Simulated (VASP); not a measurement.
# DyMgF (P6_3/mmc) in VASP: relaxation of cell and atoms with PBE

Aim: the relaxation of cell and atoms of DyMgF with PBE.

All numbers are computed with VASP 6.6.1; they aren't measurements. Logs are shortened: lines on timing, memory, paths and dates and some standing lists are left out, and cuts for length are marked.

## Step 1: The cell of the first run

The structure is hexagonal, space group P6_3/mmc (No. 194). The conventional cell has a = 3.887 Å, b = 3.887 Å, c = 9.104 Å, α = 90.00°, β = 90.00°, γ = 120.00°. Dy (site symmetry -3m) has 6 Mg at 3.20 Å and 6 F at 3.20 Å and 6 Dy at 3.89 Å within 4.2 Å. Within 3.0 Å of Mg (site symmetry -6m2) lie 3 F at 2.24 Å. F (site symmetry -6m2) has 3 Mg at 2.24 Å within 3.0 Å.

The cell was generated, and may not be a known phase.

## Step 2: Relaxation of cell and atoms, PBE

Input file INCAR:

```
SYSTEM = DyMgF
  ALGO = Normal
  EDIFF = 1E-7
  EDIFFG = -0.08
  ENCUT = 600
  GGA = PE
  GGA_COMPAT = .FALSE.
  IBRION = 2
  ISIF = 3
  ISMEAR = 0
  LASPH = .TRUE.
  LCHARG = .FALSE.
  LMAXMIX = 6
  LREAL = .FALSE.
  LWAVE = .FALSE.
  NELM = 200
  NELMIN = 4
  NSW = 36
  PREC = Accurate
  SIGMA = 0.2
```

Input file KPOINTS:

```
k-points
0
G
  5 5 2
  0 0 0
```

Input file POSCAR:

```
DyMgF
1.0
    3.8866717600      0.0000000000      0.0000000000
   -1.9433358800      3.3659564800      0.0000000000
    0.0000000000      0.0000000000      9.1041691800
Dy Mg F
2 2 2
Direct
    0.0000000000      0.0000000000      0.0000000000
    0.0000000000      0.0000000000      0.5000000000
    0.3333333300      0.6666666700      0.2500000000
    0.6666666700      0.3333333300      0.7500000000
    0.3333333300      0.6666666700      0.7500000000
    0.6666666700      0.3333333300      0.2500000000
```

Potentials or basis: VASP PAW PBE potentials, release 64 (Dy_3, Mg, F), 4f in core.

Launch:

```console
> cat potpaw_PBE.64/Dy_3/POTCAR potpaw_PBE.64/Mg/POTCAR potpaw_PBE.64/F/POTCAR > POTCAR
> mpirun -np 1 vasp_std > vasp.out
```

OUTCAR:

```text
SYSTEM = DyMgF
   EDIFF = 1E-7
   EDIFFG = -0.08
   ENCUT = 600
   GGA = PE
   IBRION = 2
   ISIF = 3
   ISMEAR = 0
   LASPH = .TRUE.
   LREAL = .FALSE.
   NELM = 200
   NELMIN = 4
   NSW = 36
   PREC = Accurate

 ion  position               nearest neighbor table
   1  0.000  0.000  0.000-   3 3.20   4 3.20   3 3.20   4 3.20   4 3.20   3 3.20
   2  0.000  0.000  0.500-   3 3.20   4 3.20   3 3.20   4 3.20   4 3.20   3 3.20
   3  0.333  0.667  0.250-   6 2.24   6 2.24   6 2.24   1 3.20   2 3.20   2 3.20   1 3.20   2 3.20
                             1 3.20
   4  0.667  0.333  0.750-   5 2.24   5 2.24   5 2.24   1 3.20   2 3.20   1 3.20   2 3.20   1 3.20
                             2 3.20
   5  0.333  0.667  0.750-   4 2.24   4 2.24   4 2.24
   6  0.667  0.333  0.250-   3 2.24   3 2.24   3 2.24

  LATTYP: Found a hexagonal cell.
 ALAT       =     3.8866717600
 C/A-ratio  =     2.3424075256

  Lattice vectors:

 A1 = (   3.8866717600,   0.0000000000,   0.0000000000)
 A2 = (  -1.9433358800,   3.3659564800,   0.0000000000)
 A3 = (   0.0000000000,   0.0000000000,   9.1041691800)

Analysis of symmetry for initial positions (statically):
=====================================================================
 Subroutine PRICEL returns:
 Original cell was already a primitive cell.

 Routine SETGRP: Setting up the symmetry group for a
 hexagonal supercell.

 Subroutine GETGRP returns: Found 24 space group operations
 (whereof 12 operations were pure point group operations)
 out of a pool of 24 trial point group operations.

The static configuration has the point symmetry D_3d.
 The point group associated with its full space group is D_6h.

Analysis of symmetry for dynamics (positions and initial velocities):
=====================================================================
 Subroutine PRICEL returns:
 Original cell was already a primitive cell.

 Routine SETGRP: Setting up the symmetry group for a
 hexagonal supercell.

 Subroutine GETGRP returns: Found 24 space group operations
 (whereof 12 operations were pure point group operations)
 out of a pool of 24 trial point group operations.

The dynamic configuration has the point symmetry D_3d.
 The point group associated with its full space group is D_6h.

 Subroutine INISYM returns: Found 24 space group operations
 (whereof 12 operations are pure point group operations),
 and found     1 'primitive' translations

----------------------------------------------------------------------------------------

                                     Primitive cell

  volume of cell :     119.1041

  direct lattice vectors                    reciprocal lattice vectors
     3.886671760  0.000000000  0.000000000     0.257289543  0.148546187  0.000000000
    -1.943335880  3.365956480  0.000000000     0.000000000  0.297092374  0.000000000
     0.000000000  0.000000000  9.104169180     0.000000000  0.000000000  0.109839787

  length of vectors
     3.886671760  3.886671760  9.104169180     0.297092374  0.297092374  0.109839787

  position of ions in fractional coordinates (direct lattice)
     0.000000000  0.000000000  0.000000000
     0.000000000  0.000000000  0.500000000
     0.333333330  0.666666670  0.250000000
     0.666666670  0.333333330  0.750000000
     0.333333330  0.666666670  0.750000000
     0.666666670  0.333333330  0.250000000

  ion indices of the primitive-cell ions
   primitive index   ion index
                 1           1
                 2           2
                 3           3
                 4           4
                 5           5
                 6           6

----------------------------------------------------------------------------------------

 KPOINTS: k-points

Automatic generation of k-mesh.
 Grid dimensions read from file:
 generate k-points for:    5    5    2

 Generating k-lattice:

  Cartesian coordinates                     Fractional coordinates (reciprocal lattice)
     0.051457909  0.029709237  0.000000000     0.200000000 -0.000000000  0.000000000
     0.000000000  0.059418475  0.000000000     0.000000000  0.200000000  0.000000000
     0.000000000  0.000000000  0.054919893     0.000000000  0.000000000  0.500000000

  Length of vectors
     0.059418475  0.059418475  0.054919893

  Shift w.r.t. Gamma in fractional coordinates (k-lattice)
     0.000000000  0.000000000  0.000000000

 Subroutine IBZKPT returns following result:
 ===========================================

 Found     10 irreducible k-points:

 Following reciprocal coordinates:
            Coordinates               Weight
  0.000000  0.000000  0.000000      1.000000
  0.200000  0.000000  0.000000      6.000000
  0.400000  0.000000  0.000000      6.000000
  0.200000  0.200000  0.000000      6.000000
  0.400000  0.200000  0.000000      6.000000
  0.000000  0.000000  0.500000      1.000000
  0.200000  0.000000  0.500000      6.000000
  0.400000  0.000000  0.500000      6.000000
  0.200000  0.200000  0.500000      6.000000
  0.400000  0.200000  0.500000      6.000000
   k-points           NKPTS =     10   k-points in BZ     NKDIM =     10   number of bands    NBANDS=     22
   number of dos      NEDOS =    301   number of ions     NIONS =      6
   total plane-waves  NPLWV =  81920
   dimension x,y,z NGX =    32 NGY =   32 NGZ =   80
   dimension x,y,z NGXF=    64 NGYF=   64 NGZF=  160
   ions per type =               2   2   2
   NGX,Y,Z   is equivalent  to a cutoff of  13.69, 13.69, 14.61 a.u.
   NGXF,Y,Z  is equivalent  to a cutoff of  27.37, 27.37, 29.22 a.u.
 SYSTEM =  DyMgF
   PREC   = accura    normal or accurate (medium, high low for compatibility)
   ISTART =      0    job   : 0-new  1-cont  2-samecut
   ICHARG =      2    charge: 1-file 2-atom 10-const
   ISPIN  =      1    spin polarized calculation?
   LNONCOLLINEAR =      F non collinear calculations
   LSORBIT =      F    spin-orbit coupling
   LASPH  =      T    aspherical Exc in radial PAW
   ENCUT  =  600.0 eV  44.10 Ry    6.64 a.u.   7.76  7.76 18.18*2*pi/ulx,y,z
   NELM   =    200;   NELMIN=  4; NELMDL= -5     # of ELM steps
   EDIFF  = 0.1E-06   stopping-criterion for ELM
   LREAL  =      F    real-space projection
   EDIFFG = -.8E-01   stopping-criterion for IOM
   NSW    =     36    number of steps for IOM
   IBRION =      2    ionic relax: 0-MD 1-quasi-New 2-CG
   NFREE  =      1    steps in history (QN), initial steepest desc. (CG)
   ISIF   =      3    stress and relaxation
   ISYM   =      2    0-nonsym 1-usesym 2-fastsym
   POTIM  = 0.5000    time-step for ionic-motion
   TEBEG  =    0.0;   TEEND  =   0.0 temperature during run
   PSTRESS=    0.0 pullay stress
   NELECT =      36.0000    total number of electrons
   NUPDOWN=      -1.0000    fix difference up-down
   EMIN   =  10.00;   EMAX   =-10.00  energy-range for DOS
   EFERMI =   0.00;   METHOD = LEGACY
   ISMEAR =     0;   SIGMA  =   0.20  broadening in eV -4-tet -1-fermi 0-gaus
   EFERMI_NEDOS =   21; number of points for ismear=-14 and -15
   IALGO  =     38    algorithm
   IMIX   =      4    mixing-type and parameters
     AMIX     =   0.40;   BMIX     =  1.00
     AMIX_MAG =   1.60;   BMIX_MAG =  1.00
  volume/ion in A,a.u.               =      19.85       133.96
  Fermi-wavevector in a.u.,A,eV,Ry     =   1.098669  2.076183 16.423225  1.207073
  Thomas-Fermi vector in A             =   2.235050
   LORBIT       =      0    0 simple, 1 ext, 2 COOP (PROOUT), +10 PAW based schemes
   GGA     = PE    functional components
   LHFCALC =     F    Hartree Fock is set to
   AEXX    =    0.0000 exact exchange contribution
   IVDW    =     0    specifies the selected vdW correction
   LEPSILON=     F    determine dielectric tensor
   LRPA    =     F    only Hartree local field effects (RPA)
 conjugate gradient relaxation of ions
 non-spin polarized calculation
 Gauss-broadening in eV      SIGMA  =   0.20
  energy-cutoff  :      600.00
  volume of cell :      119.10
 maximum number of plane-waves:      4003
 NGX is ok and might be reduce to    32
   NGX = 15   NGY = 15   NGZ = 37

--------------------------------------- Ionic step        1  -------------------------------------------

 number of electron      36.0000002 magnetization

 Free energy of the ion-electron system (eV)
  ---------------------------------------------------
  ext. energy  EPLUGINS =         0.00000000
  ---------------------------------------------------
  free energy    TOTEN  =       -21.76325218 eV

  energy without entropy =      -21.71806542  energy(sigma->0) =      -21.74065880

------------------------ aborting loop because EDIFF is reached ----------------------------------------

  FORCE on cell =-STRESS in cart. coord.  units (eV):
  Direction    XX          YY          ZZ          XY          YZ          ZX
  --------------------------------------------------------------------------------------
  -------------------------------------------------------------------------------------
  Total        0.3537834      0.3537834      7.0601726      0.0000000     -0.0000000      0.0000000
  in kB        4.7590619      4.7590619     94.9727948      0.0000000     -0.0000000      0.0000000
  external PRESSURE =      34.8303062 kB  Pullay stress =       0.0000000 kB
[... 101 lines left out ...]
  FREE ENERGIE OF THE ION-ELECTRON SYSTEM (eV)
  ---------------------------------------------------
  free  energy   TOTEN  =       -22.3356530229 eV

  energy  without entropy=      -22.2846122870  energy(sigma->0) =      -22.31013265

[... ionic steps 4 to 7 ...]

--------------------------------------- Ionic step        8  -------------------------------------------

 number of electron      36.0000029 magnetization

------------------------ aborting loop because EDIFF is reached ----------------------------------------

  FORCE on cell =-STRESS in cart. coord.  units (eV):
  Direction    XX          YY          ZZ          XY          YZ          ZX
  --------------------------------------------------------------------------------------
  -------------------------------------------------------------------------------------
  Total       -1.3910478     -1.3910478     -1.9733370      0.0000000      0.0000000      0.0000000
  in kB      -16.5796038    -16.5796038    -23.5197855      0.0000000      0.0000000      0.0000000
  external PRESSURE =     -18.8929977 kB  Pullay stress =       0.0000000 kB
[... 65 lines left out ...]
  energy  without entropy=      -22.9831178749  energy(sigma->0) =      -23.01569284

--------------------------------------- Ionic step       10  -------------------------------------------

 number of electron      36.0000000 magnetization

 Free energy of the ion-electron system (eV)
  ---------------------------------------------------
  ext. energy  EPLUGINS =         0.00000000
  ---------------------------------------------------
  free energy    TOTEN  =       -23.07831798 eV

  energy without entropy =      -23.01949289  energy(sigma->0) =      -23.04890543

 E-fermi :   3.3371     XC(G=0):  -9.2359

 val. band max:        3.2379881367   @ k =   0.4000   0.0000   0.0000
 cond. band min:       3.4837938759   @ k =   0.2000   0.0000   0.0000
 fundamental gap:      0.2458057392
 Fermi energy:         3.3370757071

 k-point     1 :       0.0000    0.0000    0.0000
  band No.  band energies     occupation
      1     -22.6229      2.00000
      2     -22.6185      2.00000
      3     -20.5448      2.00000
      4     -20.5379      2.00000
      5     -20.1237      2.00000
      6     -20.1237      2.00000
[... 272 lines left out ...]
  FREE ENERGIE OF THE ION-ELECTRON SYSTEM (eV)
  ---------------------------------------------------
  free  energy   TOTEN  =       -23.0783179754 eV

  energy  without entropy=      -23.0194928926  energy(sigma->0) =      -23.04890543

 reached required accuracy - stopping structural energy minimisation
```

Wall time 5.5 min (1 thread of Intel Xeon Platinum 8488C (Sapphire Rapids), shared host); peak memory 0.31 GiB.

What came out:

| Property | Result |
| --- | --- |
| Free energy | -23.0783 eV |
| Relaxed volume | 21.62 Å³/atom |
| Relaxed cell | a = 3.528 Å, b = 3.528 Å, c = 12.036 Å, α = 90.00°, β = 90.00°, γ = 120.00° |
| Space group after relaxing (to 0.1 Å) | P6_3/mmc (No. 194) |
| Energy gained by relaxing | 219.2 meV/atom |
| Ionic steps | 10 |
| Pressure after relaxing | 0.0 GPa |
| Band gap on the k mesh | zero (bands 18 and 19 overlap by 0.26 eV) |

The path:
```
step  energy change (eV)  largest force (eV/Å)  pressure (GPa)  volume (Å³)
   1              0.0000                0.0000            3.48       119.10
   2             -0.3239                0.0000            0.53       126.58
   3             -0.5724                0.0000           -3.58       141.23
   4             -0.8335                0.0000           -3.21       140.07
   5             -1.2321                0.0000           -2.43       136.33
   6              0.2362                0.0000            4.76       124.50
   7             -1.2671                0.0000           -2.23       135.52
   8             -1.2861                0.0000           -1.89       134.42
   9             -1.2850                0.0000           -1.97       134.65
  10             -1.3151                0.0000           -0.05       129.70
```

Final structure:
```
Dy Mg F
1.0
     3.52752    0.00000    0.00000
    -1.76376    3.05492    0.00000
     0.00000    0.00000   12.03598
Dy Mg F
2 2 2
Cartesian
  0.0000 0.0000 12.0360
  0.0000 0.0000 6.0180
  0.0000 2.0366 3.0090
  1.7638 1.0183 9.0270
  0.0000 2.0366 9.0270
  1.7638 1.0183 3.0090
```

Caveat: the k points lie up to 0.41 Å⁻¹ apart in the final cell; a cell axis changed by over 15 % at a fixed basis, so the end point is rough; spin-orbit coupling is left out, which moves the levels of the heavy elements; the 4f electrons are frozen in the core, so they carry no moment and show no levels; the run has no spin polarisation.

The gap in the log of VASP goes by the Fermi energy; the results here count the filled bands.